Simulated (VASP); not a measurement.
# Cl (Cmce) in VASP: a series of runs

Cl is run at these levels: PBE+D3(BJ), PBE; tasks: single point, relaxation of cell and atoms.

All numbers are computed with VASP 6.6.1; they aren't measurements. Logs are shortened: lines on timing, memory, paths and dates and some standing lists are left out, and cuts for length are marked.

## 1. The cell of the first run

Symmetry: Cmce, No. 64, orthorhombic system. Conventional cell: a = 6.290 Å, b = 4.500 Å, c = 8.210 Å, α = 90.00°, β = 90.00°, γ = 90.00°. Cl (site symmetry m) has 1 Cl at 2.02 Å within 2.7 Å.

## 2. Single point, PBE+D3(BJ)

INCAR reads:

```
PREC = Accurate
ENCUT = 520
EDIFF = 1E-6
ISMEAR = -1
SIGMA = 0.05
LREAL = F
LASPH = T
NELM = 100
ALGO = Normal
ISIF = 2
LWAVE = F
LCHARG = F
GGA = PE
IVDW = 12
NBANDS = 22
```

KPOINTS reads:

```
Automatic mesh
0
Gamma
  7 7 4
```

POSCAR reads:

```
Cl
1.0
    3.1450000000     -2.2500000000      0.0000000000
    3.1450000000      2.2500000000      0.0000000000
    0.0000000000      0.0000000000      8.2100000000
Cl
4
Direct
    0.3700000000      0.6300000000      0.4000000000
    0.1300000000      0.8700000000      0.9000000000
    0.6300000000      0.3700000000      0.6000000000
    0.8700000000      0.1300000000      0.1000000000
```

Potentials or basis: VASP PAW PBE potentials, release 64 (Cl).

Launch:

```bash
cat potpaw_PBE.64/Cl/POTCAR > POTCAR
mpirun -np 1 vasp_std > vasp.out
```

OUTCAR:

```text
PREC = Accurate
   ENCUT = 520
   EDIFF = 1E-6
   ISMEAR = -1
   LREAL = F
   LASPH = T
   NELM = 100
   ISIF = 2
   GGA = PE
   IVDW = 12
 IVDW          = 12

 ion  position               nearest neighbor table
   1  0.370  0.630  0.400-   3 2.02
   2  0.130  0.870  0.900-   4 2.02
   3  0.630  0.370  0.600-   1 2.02
   4  0.870  0.130  0.100-   2 2.02

  LATTYP: Found a base centered orthorhombic cell.
 ALAT       =     4.5000000000
 B/A-ratio  =     1.3977777778
 C/A-ratio  =     1.8244444444

  Lattice vectors:

 A1 = (  -3.1450000000,  -2.2500000000,   0.0000000000)
 A2 = (   3.1450000000,  -2.2500000000,   0.0000000000)
 A3 = (   0.0000000000,   0.0000000000,   8.2100000000)

Analysis of symmetry for initial positions (statically):
=====================================================================
 Subroutine PRICEL returns:
 Original cell was already a primitive cell.

 Routine SETGRP: Setting up the symmetry group for a
 base centered orthorhombic supercell.

 Subroutine GETGRP returns: Found  8 space group operations
 (whereof  4 operations were pure point group operations)
 out of a pool of  8 trial point group operations.

The static configuration has the point symmetry C_2h.
 The point group associated with its full space group is D_2h.

Analysis of symmetry for dynamics (positions and initial velocities):
=====================================================================
 Subroutine PRICEL returns:
 Original cell was already a primitive cell.

 Routine SETGRP: Setting up the symmetry group for a
 base centered orthorhombic supercell.

 Subroutine GETGRP returns: Found  8 space group operations
 (whereof  4 operations were pure point group operations)
 out of a pool of  8 trial point group operations.

The dynamic configuration has the point symmetry C_2h.
 The point group associated with its full space group is D_2h.

 Subroutine INISYM returns: Found  8 space group operations
 (whereof  4 operations are pure point group operations),
 and found     1 'primitive' translations

----------------------------------------------------------------------------------------

                                     Primitive cell

  volume of cell :     116.1920

  direct lattice vectors                    reciprocal lattice vectors
     3.145000000 -2.250000000  0.000000000     0.158982512 -0.222222222  0.000000000
     3.145000000  2.250000000  0.000000000     0.158982512  0.222222222  0.000000000
     0.000000000  0.000000000  8.210000000     0.000000000  0.000000000  0.121802680

  length of vectors
     3.866978795  3.866978795  8.210000000     0.273236445  0.273236445  0.121802680

  position of ions in fractional coordinates (direct lattice)
     0.370000000  0.630000000  0.400000000
     0.130000000  0.870000000  0.900000000
     0.630000000  0.370000000  0.600000000
     0.870000000  0.130000000  0.100000000

  ion indices of the primitive-cell ions
   primitive index   ion index
                 1           1
                 2           2
                 3           3
                 4           4

----------------------------------------------------------------------------------------

 KPOINTS: Automatic mesh

Automatic generation of k-mesh.
 Grid dimensions read from file:
 generate k-points for:    7    7    4

 Generating k-lattice:

  Cartesian coordinates                     Fractional coordinates (reciprocal lattice)
     0.022711787 -0.031746032  0.000000000     0.142857143  0.000000000  0.000000000
     0.022711787  0.031746032  0.000000000     0.000000000  0.142857143  0.000000000
     0.000000000  0.000000000  0.030450670     0.000000000  0.000000000  0.250000000

  Length of vectors
     0.039033778  0.039033778  0.030450670

  Shift w.r.t. Gamma in fractional coordinates (k-lattice)
     0.000000000  0.000000000  0.000000000

 Subroutine IBZKPT returns following result:
 ===========================================

 Found     48 irreducible k-points:

 Following reciprocal coordinates:
            Coordinates               Weight
  0.000000  0.000000  0.000000      1.000000
  0.142857  0.000000  0.000000      4.000000
  0.285714 -0.000000  0.000000      4.000000
  0.428571 -0.000000  0.000000      4.000000
  0.142857  0.142857  0.000000      2.000000
  0.285714  0.142857  0.000000      4.000000
[... 16 lines left out ...]
  0.428571  0.142857  0.250000      8.000000
 -0.428571  0.142857  0.250000      8.000000
 [... further k-points ...]
   k-points           NKPTS =     48   k-points in BZ     NKDIM =     48   number of bands    NBANDS=     22
   number of dos      NEDOS =    301   number of ions     NIONS =      4
   total plane-waves  NPLWV =  57600
   dimension x,y,z NGX =    30 NGY =   30 NGZ =   64
   dimension x,y,z NGXF=    60 NGYF=   60 NGZF=  128
   ions per type =               4
   NGX,Y,Z   is equivalent  to a cutoff of  12.90, 12.90, 12.96 a.u.
   NGXF,Y,Z  is equivalent  to a cutoff of  25.79, 25.79, 25.92 a.u.
 SYSTEM =  unknown system
   PREC   = accura    normal or accurate (medium, high low for compatibility)
   ISTART =      0    job   : 0-new  1-cont  2-samecut
   ICHARG =      2    charge: 1-file 2-atom 10-const
   ISPIN  =      1    spin polarized calculation?
   LNONCOLLINEAR =      F non collinear calculations
   LSORBIT =      F    spin-orbit coupling
   LASPH  =      T    aspherical Exc in radial PAW
   ENCUT  =  520.0 eV  38.22 Ry    6.18 a.u.   7.19  7.19 15.27*2*pi/ulx,y,z
   NELM   =    100;   NELMIN=  2; NELMDL= -5     # of ELM steps
   EDIFF  = 0.1E-05   stopping-criterion for ELM
   LREAL  =      F    real-space projection
   EDIFFG = 0.1E-04   stopping-criterion for IOM
   NSW    =      0    number of steps for IOM
   IBRION =     -1    ionic relax: 0-MD 1-quasi-New 2-CG
   NFREE  =      0    steps in history (QN), initial steepest desc. (CG)
   ISIF   =      2    stress and relaxation
   ISYM   =      2    0-nonsym 1-usesym 2-fastsym
   POTIM  = 0.5000    time-step for ionic-motion
   TEBEG  =    0.0;   TEEND  =   0.0 temperature during run
   PSTRESS=    0.0 pullay stress
   NELECT =      28.0000    total number of electrons
   NUPDOWN=      -1.0000    fix difference up-down
   EMIN   =  10.00;   EMAX   =-10.00  energy-range for DOS
   EFERMI =   0.00;   METHOD = LEGACY
   ISMEAR =    -1;   SIGMA  =   0.05  broadening in eV -4-tet -1-fermi 0-gaus
   EFERMI_NEDOS =   21; number of points for ismear=-14 and -15
   IALGO  =     38    algorithm
   IMIX   =      4    mixing-type and parameters
     AMIX     =   0.40;   BMIX     =  1.00
     AMIX_MAG =   1.60;   BMIX_MAG =  1.00
  volume/ion in A,a.u.               =      29.05       196.03
  Fermi-wavevector in a.u.,A,eV,Ry     =   1.018753  1.925163 14.120900  1.037857
  Thomas-Fermi vector in A             =   2.152228
   LORBIT       =      0    0 simple, 1 ext, 2 COOP (PROOUT), +10 PAW based schemes
   GGA     = PE    functional components
   LHFCALC =     F    Hartree Fock is set to
   AEXX    =    0.0000 exact exchange contribution
   IVDW    =    12    specifies the selected vdW correction
   LEPSILON=     F    determine dielectric tensor
   LRPA    =     F    only Hartree local field effects (RPA)
 non-spin polarized calculation
  energy-cutoff  :      520.00
  volume of cell :      116.19
 maximum number of plane-waves:      3157
 NGX is ok and might be reduce to    30

 number of electron      27.9999999 magnetization

 Free energy of the ion-electron system (eV)
  ---------------------------------------------------
  ext. energy  EPLUGINS =         0.00000000
  ---------------------------------------------------
  free energy    TOTEN  =        -7.31312778 eV

  energy without entropy =       -7.31312778  energy(sigma->0) =       -7.31312778

 E-fermi :   0.5786     XC(G=0):  -7.7354

 val. band max:       -0.6244722375   @ k =  -0.4286   0.4286   0.0000
 cond. band min:       1.9161620615   @ k =   0.1429   0.0000   0.0000
 fundamental gap:      2.5406342989
 Fermi energy:         0.5785872780

 k-point     1 :       0.0000    0.0000    0.0000
  band No.  band energies     occupation
      1     -17.2016      2.00000
      2     -16.9987      2.00000
      3     -13.2256      2.00000
      4     -12.6883      2.00000
      5      -5.9059      2.00000
      6      -5.1082      2.00000
[... 14 lines left out ...]
     21       9.6063      0.00000
     22       9.9346      0.00000

 k-point     2 :       0.1429    0.0000    0.0000
  band No.  band energies     occupation
      1     -17.1660      2.00000
      2     -16.9815      2.00000
      3     -13.2023      2.00000
      4     -12.7214      2.00000
      5      -5.9011      2.00000
      6      -5.1513      2.00000
[... 14 lines left out ...]
     21       9.5104      0.00000
     22       9.9945      0.00000

 k-point     3 :       0.2857   -0.0000    0.0000
  band No.  band energies     occupation
      1     -17.0782      2.00000
      2     -16.9478      2.00000
      3     -13.1384      2.00000
      4     -12.8111      2.00000
      5      -5.8691      2.00000
      6      -5.2939      2.00000
[... 14 lines left out ...]
     21       9.7398      0.00000
     22      10.4761      0.00000
[... 476 lines left out ...]
 k-point    23 :       0.4286    0.1429    0.2500
  band No.  band energies     occupation
      1     -16.9964      2.00000
      2     -16.9236      2.00000
      3     -13.0460      2.00000
      4     -12.8720      2.00000
      5      -5.7260      2.00000
      6      -5.4306      2.00000
[... 14 lines left out ...]
     21       9.8408      0.00000
     22      10.0212      0.00000

 k-point    24 :      -0.4286    0.1429    0.2500
  band No.  band energies     occupation
      1     -16.9500      2.00000
      2     -16.9373      2.00000
      3     -12.9938      2.00000
      4     -12.9687      2.00000
      5      -5.6091      2.00000
      6      -5.5841      2.00000
[... 14 lines left out ...]
     21       9.9258      0.00000
     22      10.2252      0.00000

 [... further k-points ...]

------------------------ aborting loop because EDIFF is reached ----------------------------------------

 Edisp (eV)   -0.60378

 E8    (eV) :    -0.2025

  FORCE on cell =-STRESS in cart. coord.  units (eV):
  Direction    XX          YY          ZZ          XY          YZ          ZX
  --------------------------------------------------------------------------------------
  -------------------------------------------------------------------------------------
  Total       0.07206    -0.68242    -1.00492     0.00000    -0.00000     0.00000
  in kB       0.99369    -9.40991   -13.85684     0.00000    -0.00000     0.00000
  external pressure =       -7.42 kB  Pullay stress =        0.00 kB

 VOLUME and BASIS-vectors are now :
 -----------------------------------------------------------------------------
  energy-cutoff  :      520.00
  volume of cell :      116.19
      direct lattice vectors                 reciprocal lattice vectors
     3.145000000 -2.250000000  0.000000000     0.158982512 -0.222222222  0.000000000
     3.145000000  2.250000000  0.000000000     0.158982512  0.222222222  0.000000000
     0.000000000  0.000000000  8.210000000     0.000000000  0.000000000  0.121802680

 POSITION                                       TOTAL-FORCE (eV/Angst)
 -----------------------------------------------------------------------------------
      3.14500      0.58500      3.28400         0.000000     -0.147464      0.060648
      3.14500      1.66500      7.38900         0.000000      0.147464      0.060648
      3.14500     -0.58500      4.92600         0.000000      0.147464     -0.060648
      3.14500     -1.66500      0.82100         0.000000     -0.147464     -0.060648
 -----------------------------------------------------------------------------------
    total drift:                                0.000000     -0.000000      0.000000

  FREE ENERGIE OF THE ION-ELECTRON SYSTEM (eV)
  ---------------------------------------------------
  free  energy   TOTEN  =        -7.9169064257 eV

  energy  without entropy=       -7.9169064257  energy(sigma->0) =       -7.91690643
```

Run time: 34 s. Hardware: 1 thread of AMD EPYC 9R45 (Zen 5), shared host; peak memory 0.24 GiB.

Results:

* Free energy: -7.9169 eV
* Pressure: -0.7 GPa
* Largest force: 0.159 eV/Å
* Band gap on the k mesh: 2.54 eV (least direct gap 2.59 eV)
* Dispersion energy per atom: -0.151 eV

Forces on the atoms (eV/Å):
```
Cl   0.000 -0.147  0.061
Cl   0.000  0.147  0.061
Cl   0.000  0.147 -0.061
Cl   0.000 -0.147 -0.061
```

Stress tensor (GPa, compression positive):
```
 0.10  0.00  0.00
 0.00 -0.94  0.00
 0.00  0.00 -1.39
```

Levels at points of the mesh, in eV from the valence-band top:
```csv
k point,band 11,band 12,band 13,band 14,band 15,band 16,band 17,band 18
"(0.00, 0.00, 0.00)",-0.69,-0.40,-0.14,-0.05,2.54,3.11,6.94,7.61
"(0.00, 0.00, 0.50)",-0.64,-0.64,-0.10,-0.10,2.74,2.74,7.51,7.51
```

Caveat: three body term missing. A k mesh can miss the band edges.

## 3. Relaxation of cell and atoms, PBE+D3(BJ)

INCAR reads:

```
  ALGO = Normal
  EDIFF = 1E-7
  EDIFFG = -0.01
  ENCUT = 600
  GGA = PE
  IBRION = 2
  ISIF = 3
  ISMEAR = -1
  IVDW = 12
  LASPH = T
  LCHARG = F
  LREAL = F
  LWAVE = F
  NELM = 80
  NSW = 60
  PREC = Accurate
  SIGMA = 0.05
```

KPOINTS reads:

```
k-points
0
Gamma
  7 7 4
```

POSCAR is that of step 2.

Potentials or basis: VASP PAW PBE potentials, release 64 (Cl).

Launch:

```bash
cat potpaw_PBE.64/Cl/POTCAR > POTCAR
mpirun -np 1 vasp_std > vasp.out
```

Run time: 10 min. Hardware: 1 thread of AMD EPYC 9R45 (Zen 5), shared host; peak memory 0.28 GiB.

It converged, with:

| Quantity | Value |
| --- | --- |
| Free energy | -7.9614 eV |
| Relaxed volume | 27.19 Å³/atom |
| Relaxed cell | a = 3.864 Å, b = 3.864 Å, c = 8.085 Å, α = 90.00°, β = 90.00°, γ = 64.29° |
| Space group after relaxing (to 0.1 Å) | Cmce (No. 64) |
| Energy gained by relaxing | 10.9 meV/atom |
| Ionic steps | 21 |
| Pressure after relaxing | 0.0 GPa |
| Largest force after relaxing | 0.003 eV/Å |
| Band gap on the k mesh | 2.35 eV |
| Dispersion energy per atom | -0.163 eV |

Forces in eV/Å, atoms in the order of the input:
```
Cl   0.000 -0.003 -0.002
Cl   0.000  0.003 -0.002
Cl   0.000  0.003  0.002
Cl   0.000 -0.003  0.002
```

Step by step:
| step | energy change (eV) | largest force (eV/Å) | pressure (GPa) | volume (Å³) |
| --- | --- | --- | --- | --- |
| 1 | 0.0000 | 0.1599 | -0.69 | 116.19 |
| 2 | -0.0002 | 0.4663 | 0.55 | 114.08 |
| 3 | -0.0056 | 0.1746 | -0.08 | 115.12 |
| 4 | -0.0113 | 0.1621 | -0.07 | 114.31 |
| 5 | -0.0257 | 0.1276 | 0.00 | 111.91 |
| 6 | -0.0351 | 0.0821 | 0.40 | 107.15 |
| 7 | -0.0359 | 0.0915 | 0.27 | 108.32 |
| 8 | -0.0247 | 0.4156 | -0.94 | 109.57 |
| 9 | -0.0368 | 0.0247 | 0.00 | 108.58 |
| 10 | -0.0380 | 0.0253 | -0.02 | 108.79 |
| 11 | -0.0407 | 0.0299 | -0.07 | 109.38 |
| 12 | -0.0420 | 0.0524 | -0.17 | 110.48 |
| 13 | -0.0388 | 0.2195 | 0.48 | 109.69 |
| 14 | -0.0422 | 0.0152 | -0.05 | 110.32 |
| 15 | -0.0426 | 0.0133 | -0.04 | 110.03 |
| 16 | -0.0432 | 0.0148 | -0.02 | 109.15 |
| 17 | -0.0427 | 0.0410 | 0.03 | 107.40 |
| 18 | -0.0433 | 0.0214 | 0.00 | 108.64 |
| 19 | -0.0427 | 0.0979 | 0.28 | 108.32 |
| 20 | -0.0434 | 0.0030 | 0.04 | 108.59 |
| 21 | -0.0435 | 0.0032 | 0.02 | 108.78 |

Final structure:
```xyz
4
Lattice="3.2718 -2.0559 0.0000 3.2718 2.0559 0.0000 0.0000 0.0000 8.0854" Properties=species:S:1:pos:R:3 pbc="T T T"
Cl    3.2718    0.5102    3.1718
Cl    3.2718    1.5457    7.2145
Cl    3.2718   -0.5102    4.9137
Cl    3.2718   -1.5457    0.8710
```

Levels at points of the mesh, in eV from the valence-band top:
```csv
k point,band 11,band 12,band 13,band 14,band 15,band 16,band 17,band 18
"(0.00, 0.00, 0.00)",-0.94,-0.36,-0.17,0.00,2.35,3.17,6.86,7.22
"(0.00, 0.00, 0.50)",-0.80,-0.80,-0.08,-0.08,2.68,2.68,7.33,7.33
```

A k mesh can miss the band edges. PBE gaps usually lie below the measured ones, often by a third to a half.

(Continued in part 2 of 2.)
